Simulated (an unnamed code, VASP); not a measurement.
# Two plane-wave programs on CoO

```xyz
4
Lattice="-3.0160 3.0160 4.2145 1.5080 -1.5080 2.1072 1.5080 1.5080 -2.1072" Properties=species:S:1:pos:R:3 pbc="T T T"
Co    0.0000    0.0000    0.0000
Co   -1.5080    1.5080    2.1072
O     0.0000    0.0000    2.1072
O    -1.5080    1.5080    4.2145
```

Alike in both runs: task single point; functional r2SCAN; k mesh 5 × 10 × 10; occupations fermi-dirac, width 0.05 eV; no spin polarisation.

|  | VASP | unnamed code |
| --- | --- | --- |
| version | VASP 6.6.1 | unnamed code |
| potentials or method | VASP PAW PBE potentials, release 64 (Co, O) | PAW plane waves |
| plane-wave cutoff (eV) | 520 | 500 |
| valence electrons in the cell | 30 | 46 |

|  | VASP | unnamed code | unnamed code less VASP |
| --- | --- | --- | --- |
| pressure (GPa) | -24.1 | -24.7 | -0.62 |

VASP's potentials were made for PBE, not for r2SCAN. The functional is the same, so the differences come from potentials, cutoffs and numerics. VASP's potentials hold 30 valence electrons a cell and the unnamed code's 46, so a difference there can come from the potentials and not from the codes.

How long it took:

|  | VASP | unnamed code |
| --- | --- | --- |
| wall time | not given | 14 s |
| run on | 1 core | 2 threads |
| processor | Intel Xeon 8259CL | Arm Neoverse V1 |
| launch command | `mpirun -np 1 vasp_std > vasp.out` | `dft run input.yaml --threads 2 --pin off --max-ram 5632MiB --backend cpu --events-out ev --progress --plain --runs-dir out` |

Each time is that of a single run on a host shared with other jobs, which can slow it. A time includes anything else that the run computed. The unnamed code was a development build. These times show the scale of the cost.
